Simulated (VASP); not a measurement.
Write the native input for VASP 6.6.1 that does the following.

| Quantity | Value |
| --- | --- |
| Task | single point |
| Functional | PBEsol |
| Dispersion | D3(BJ) |
| Potentials or basis | VASP PAW PBE potentials, release 64 (Na_pv, H, F) |
| Cutoff | 520 eV |
| k mesh | 9 × 9 × 9 |
| Occupations | gaussian, width 0.05 eV |
| Spin | no spin polarisation |
| Dipole correction | no |
| Further INCAR settings | ALGO = Normal; EDIFF = 1e-06; NBANDS = 19 |

The structure of NaHF2 lies in POSCAR:

```
NaHF2
1.0
    1.7938500000      1.0356797804      4.2401666667
   -1.7938500000      1.0356797804      4.2401666667
    0.0000000000     -2.0713595608      4.2401666667
Na H F
1 1 2
Direct
    0.0000000000      0.0000000000      0.0000000000
    0.5000000000      0.5000000000      0.5000000000
    0.4168825606      0.4168825606      0.4168825606
    0.5831174394      0.5831174394      0.5831174394
```

The input as run:

INCAR

```
ALGO = Normal
EDIFF = 1E-6
ENCUT = 520
GGA = PS
ISIF = 2
ISMEAR = 0
IVDW = 12
LASPH = True
LCHARG = False
LREAL = False
LWAVE = False
NBANDS = 19
NELM = 100
PREC = Accurate
SIGMA = 0.05
```

KPOINTS

```
k-points
0
Gamma
  9 9 9
```

Potentials or basis: VASP PAW PBE potentials, release 64 (Na_pv, H, F).

Launch:

```bash
$ cat potpaw_PBE.64/Na_pv/POTCAR potpaw_PBE.64/H/POTCAR potpaw_PBE.64/F/POTCAR > POTCAR
$ mpirun -np 1 vasp_std > vasp.out
```

It gave:

```yaml
Pressure: 6.3 GPa
Largest_force: 3.103 eV/Å
Band_gap_on_the_k_mesh: 6.76 eV (least direct gap 6.77 eV)
Dispersion_energy_per_atom: -0.070 eV
```

Caveat: the stress differs along the axes, from -2 to 23 GPa; the PAW data sets were made with another functional, which shifts forces and pressure a little.

Run time: 35 s on 1 thread of Intel Xeon 8481C, with other jobs on the host, peak memory 0.25 GiB.
